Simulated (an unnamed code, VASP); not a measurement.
Hf2TaN4: VASP beside the unnamed code

```xyz
7
Lattice="-2.7610 2.7610 2.8903 2.7610 -2.7610 2.8903 2.7610 2.7610 -2.8903" Properties=species:S:1:pos:R:3 pbc="T T T"
Hf    0.0000    2.7610    1.4451
Hf    2.7610    0.0000    1.4451
Ta    0.0000    0.0000    0.0000
N     1.3916    1.3916    0.0000
N     1.3695   -1.3695    2.8903
N     1.3695    1.3695    2.8903
N    -1.3695    1.3695    2.8903
```

Alike in both runs: functional PBE; k mesh 3 × 3 × 3; occupations gaussian, width 0.15 eV; no spin polarisation.

The unnamed code relaxed the structure, and its values are those at the end. VASP's run is a single point on that final structure, the one shown.

```csv
,VASP,unnamed code
version,VASP 6.6.1,unnamed code
potentials or method,"VASP PAW PBE potentials, release 64 (Hf_pv, Ta_pv, N)","scalar-relativistic, plane waves, PAW"
plane-wave cutoff (eV),600,420
valence electrons in the cell,51,85
```

|  | VASP | unnamed code | unnamed code less VASP |
| --- | --- | --- | --- |
| gap on the k mesh at the Fermi level (eV) | none | none | - |
| pressure (GPa) | -1.2 | 0.0 | +1.13 |
| rms of the force components (eV/Å) | 0.043 | 0.007 | -0.0368 |

A gap of «none» marks a metal or a gap that the smearing closes. VASP's potentials hold 51 valence electrons a cell and the unnamed code's 85, so a difference there can come from the potentials and not from the codes.

The k mesh is coarse, so the values compare programs but aren't converged. Spin-orbit coupling is off throughout.

Run times:

- unnamed code: 27 s of wall time on 1 thread of an Intel Xeon at 2.7 GHz, started by `dft run input.yaml --threads 1 --pin off --max-ram 2560MiB --backend cpu --events-out ev --progress --plain --runs-dir out`.

Each time is that of a single run on a host shared with other jobs, which can slow it. The unnamed code's time covers its whole relaxation, of 9 steps. The unnamed code was a development build. These times show the scale of the cost.
